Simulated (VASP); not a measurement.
A run of VASP 6.6.1:

The input INCAR:

```
  PREC = Accurate
  ENCUT = 400
  EDIFF = 1E-6
  ISMEAR = 0
  SIGMA = 0.02
  LREAL = False
  LASPH = True
  NELM = 120
  ALGO = Normal
  ISIF = 2
  LWAVE = False
  LCHARG = False
  LDIPOL = True
  IDIPOL = 3
  DIPOL = 0.5 0.5 0.500
  GGA = CA
  NBANDS = 11
  GGA_COMPAT = False
  NELMDL = -8
```

File KPOINTS:

```
Automatic mesh
0
Gamma
  9 9 1
```

File POSCAR:

```
AlP
1.0
    3.8390000000      0.0000000000      0.0000000000
   -1.9195000000      3.3246715251      0.0000000000
    0.0000000000      0.0000000000     28.0000000000
Al P
1 1
Direct
    0.3333333333      0.6666666667      0.5076607143
    0.6666666667      0.3333333333      0.4923392857
```

Potentials or basis: VASP PAW LDA potentials, release 64 (Al, P).

The run is started by

```sh
$ cat potpaw_LDA.64/Al/POTCAR potpaw_LDA.64/P/POTCAR > POTCAR
$ mpirun -np 1 vasp_std > vasp.out
```

Hardware: 1 thread of Intel Xeon 8259CL, with other jobs on the host.

Question: How long does it take, and how much memory?

Answer: Run time: 83 s on 1 thread of Intel Xeon 8259CL, with other jobs on the host, peak memory 0.29 GiB. Counts: scf iterations 25, k points 12.
